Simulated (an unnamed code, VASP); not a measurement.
# One calculation of AlP, two programs

File INCAR:

```
SYSTEM = AlP
ALGO = Normal ; DIPOL = 0.5 0.5 0.500
EDIFF = 1E-6 ; ENCUT = 400
GGA = PS ; GGA_COMPAT = .FALSE.
IDIPOL = 3 ; ISIF = 2
ISMEAR = 0 ; LASPH = .TRUE.
LCHARG = .TRUE. ; LDIPOL = .TRUE.
LELF = .TRUE. ; LREAL = .FALSE.
LVACPOTAV = .TRUE. ; LVHAR = .TRUE.
LWAVE = .FALSE. ; NBANDS = 46
NELM = 120 ; NELMDL = -8
PREC = Accurate ; SIGMA = 0.03
```

KPOINTS

```
k-points
0
G
  4 4 1
  0 0 0
```

The input POSCAR:

```
AlP
1.0
    6.3450272765      0.0000000000      0.0000000000
    0.0000000000      6.6842262199      0.0000000000
    0.0000000000      0.0000000000     28.1512018752
Al P
8 8
Direct
   -0.0323874621      0.6110750388      0.4145772130
    0.4676125379      0.3889249612      0.4145772130
    0.0148134131      0.1714355632      0.4621620907
    0.5148134131      0.8285644368      0.4621620907
    0.0148111589      0.6714358086      0.5378380922
    0.5148111589      0.3285641914      0.5378380922
   -0.0323912338      0.1110736658      0.5854215258
    0.4676087662      0.8889263342      0.5854215258
    0.6276491199      0.6812685184      0.3907470824
    0.1276491199      0.3187314816      0.3907470824
    0.6359291892      0.1663888449      0.4665318545
    0.1359291892      0.8336111551      0.4665318545
    0.6359274349      0.6663888173      0.5334688770
    0.1359274349      0.3336111827      0.5334688770
    0.6276483799      0.1812654221      0.6092529176
    0.1276483799      0.8187345779      0.6092529176
```

Input for the unnamed code:

```yaml
crystal:
  lattice:
    - [6.3450272765, 0.0, 0.0]
    - [0.0, 6.6842262199, 0.0]
    - [0.0, 0.0, 28.1512018752]
  atoms:
    - { symbol: Al, position: [-0.0323874621, 0.6110750388, 0.414577213] }
    - { symbol: Al, position: [0.4676125379, 0.3889249612, 0.414577213] }
    - { symbol: P, position: [0.6276491199, 0.6812685184, 0.3907470824] }
    - { symbol: P, position: [0.1276491199, 0.3187314816, 0.3907470824] }
    - { symbol: Al, position: [0.0148134131, 0.1714355632, 0.4621620907] }
    - { symbol: Al, position: [0.5148134131, 0.8285644368, 0.4621620907] }
    - { symbol: P, position: [0.6359291892, 0.1663888449, 0.4665318545] }
    - { symbol: P, position: [0.1359291892, 0.8336111551, 0.4665318545] }
    - { symbol: Al, position: [0.0148111589, 0.6714358086, 0.5378380922] }
    - { symbol: Al, position: [0.5148111589, 0.3285641914, 0.5378380922] }
    - { symbol: P, position: [0.6359274349, 0.6663888173, 0.533468877] }
    - { symbol: P, position: [0.1359274349, 0.3336111827, 0.533468877] }
    - { symbol: Al, position: [-0.0323912338, 0.1110736658, 0.5854215258] }
    - { symbol: Al, position: [0.4676087662, 0.8889263342, 0.5854215258] }
    - { symbol: P, position: [0.6276483799, 0.1812654221, 0.6092529176] }
    - { symbol: P, position: [0.1276483799, 0.8187345779, 0.6092529176] }
basis:
  ecutwfc: 420
kpoints:
  mp_grid: { grid: [4, 4, 1] }
hamiltonian:
  xc: pbesol
  pseudopotentials: { kind: paw, paw: { folder: soft_1 } }
scf:
  occupations: { method: gaussian, width: 0.03 }
  n_extra_bands: 11
  max_iter: 160
output:
  forces: true
  eigenvalues: true
  write_density: true
  write_potential: true
  elf: true
  volumetric_format: npy
efield:
  axis: 3
  dipole_correction: true
```

Alike in both runs: task single point; functional PBEsol; k mesh 4 × 4 × 1; occupations gaussian, width 0.03 eV; no spin polarisation.

|  | VASP | unnamed code |
| --- | --- | --- |
| version | VASP 6.6.1 | unnamed code |
| potentials or method | VASP PAW PBE potentials, release 64 (Al, P) | scalar-relativistic, plane waves, PAW |
| plane-wave cutoff (eV) | 400 | 420 |
| valence electrons in the cell | 64 | 64 |

|  | VASP | unnamed code | unnamed code less VASP |
| --- | --- | --- | --- |
| gap on the k mesh at the Fermi level (eV) | 1.80 | 1.81 | +0.003 |
| least direct gap on the mesh (eV) | 1.80 | 1.81 | +0.003 |
| rms of the force components (eV/Å) | 0.004 | 0.001 | -0.0031 |

VASP's potentials were made for PBE, not for PBEsol, and the unnamed code warns of the same on its side. The unnamed code's warnings: xc potential rough in thin density.

Cost of the runs:

|  | unnamed code | VASP |
| --- | --- | --- |
| wall time | 18 s | not given |
| run on | 4 threads | 1 core |
| processor | Arm Neoverse V1 | virtual AMD Turin |
| launch command | `dft run input.yaml --threads 4 --pin off --max-ram 11264MiB --backend cpu --events-out ev --progress --plain --runs-dir out` | `mpirun -np 1 vasp_std > vasp.out` |

Each run was timed once on a host shared with other jobs, which can slow it. A time includes anything else that the run computed. The unnamed code was a development build.
